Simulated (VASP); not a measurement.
Here is a VASP 6.6.1 calculation.

The input INCAR:

```
  ALGO = Normal
  EDIFF = 1E-7
  EDIFFG = -0.01
  ENCUT = 600
  GGA_COMPAT = False
  IBRION = 2
  ISIF = 3
  ISMEAR = -1
  LASPH = True
  LCHARG = False
  LREAL = False
  LWAVE = False
  NELM = 120
  NELMIN = 4
  NSW = 80
  PREC = Accurate
  PSTRESS = 20.0
  SIGMA = 0.05
```

File KPOINTS:

```
k-points
0
Gamma
  6 6 8
```

File POSCAR:

```
HfO2
1.0
    4.8135300000      0.0000000000      0.0000000000
    0.0000000000      4.8135300000      0.0000000000
    0.0000000000      0.0000000000      3.2054200000
Hf O
2 4
Direct
    0.0000000000      0.0000000000      0.0000000000
    0.5000000000      0.5000000000      0.5000000000
    0.1949600000      0.8050400000      0.5000000000
    0.3050400000      0.3050400000      0.0000000000
    0.6949600000      0.6949600000      0.0000000000
    0.8050400000      0.1949600000      0.5000000000
```

Potentials or basis: VASP PAW LDA potentials, release 64 (Hf_pv, O).

Run with:

```console
$ cat potpaw_LDA.64/Hf_pv/POTCAR potpaw_LDA.64/O/POTCAR > POTCAR
$ mpirun -np 1 vasp_std > vasp.out
```

**Question.** Estimate the relaxed cell.

**Answer.** a = 4.757 Å, b = 4.757 Å, c = 3.171 Å, α = 90.00°, β = 90.00°, γ = 90.00°.

**Question.** Predict the band gap on the k mesh.

**Answer.** 3.90 eV.

**Question.** What does it give for the relaxed volume?

**Answer.** 11.96 Å³/atom.

**Question.** Estimate the space group after relaxing (to 0.1 Å).

**Answer.** P4_2/mnm (No. 136).

Stress tensor (GPa, compression positive):
```
1.95 0.00 0.00
0.00 1.95 0.00
0.00 0.00 2.08
```

Caveat: the cell is relaxed towards a set pressure, so the run minimises the enthalpy, not the energy; spin-orbit coupling is left out, which moves the levels of the heavy elements. A k mesh can miss the band edges.

The LDA cell relaxation behind this (6 atoms in its input) took 5.3 min of wall time on one MPI rank of virtual AMD Turin. The host was shared, so the time is rough.
